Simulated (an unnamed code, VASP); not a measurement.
## One calculation of BaTiO3, two programs

```
Ba Ti O
1.0
     2.82737    1.63238    2.31839
    -2.82737    1.63238    2.31839
     0.00000   -3.26476    2.31839
Ba Ti O
1 1 3
Direct
  0.00000 0.00000 0.00000
  0.48450 0.48450 0.48450
  0.50860 0.01750 0.50860
  0.01750 0.50860 0.50860
  0.50860 0.50860 0.01750
```

Alike in both runs: task relaxation of cell and atoms; functional PBE; k mesh 7 × 7 × 7; occupations fermi-dirac, width 0.05 eV; no spin polarisation; Hubbard terms Ti d U = 2.0 eV.

|  | VASP | unnamed code |
| --- | --- | --- |
| version | VASP 6.6.1 | unnamed code |
| potentials or method | VASP PAW PBE potentials, release 64 (Ba_sv, Ti_sv, O) | unnamed-code PAW |
| plane-wave cutoff (eV) | 600 | 420 |
| valence electrons in the cell | 40 | 40 |

VASP gave:

- gap on the k mesh at the Fermi level, each at its own relaxed structure (eV): 2.36
- relaxed volume (Å³/atom): 13.42
- relaxed length of the cell vector where the two differ most in proportion (Å): 4.063

Estimate the unnamed code's values.

gap on the k mesh at the Fermi level, each at its own relaxed structure (eV): 2.69; relaxed volume (Å³/atom): 13.35; relaxed length of the cell vector where the two differ most in proportion (Å): 4.056.

The programs project onto different local orbitals, so the same U acts differently, and such runs can settle in different states.

Neither program's run includes spin-orbit coupling. Noted on the unnamed code's run: odd divisions of the mesh miss points on the zone boundary, where band edges often lie, so the gap on the mesh can be too wide; the plane-wave basis is chosen anew once the cell has moved, so the energies of steps on either side of that aren't comparable.

Time and hardware:

- unnamed code: 57 s of wall time on 2 threads of an Arm Neoverse V1, started by `dft run input.yaml --threads 2 --pin off --max-ram 5632MiB --backend cpu --events-out ev --progress --plain --runs-dir out`.

Each run was timed once on a shared host, so it is rough. The unnamed code's time covers its whole relaxation, of 11 steps. The unnamed code was a development build. These times show the scale of the cost.
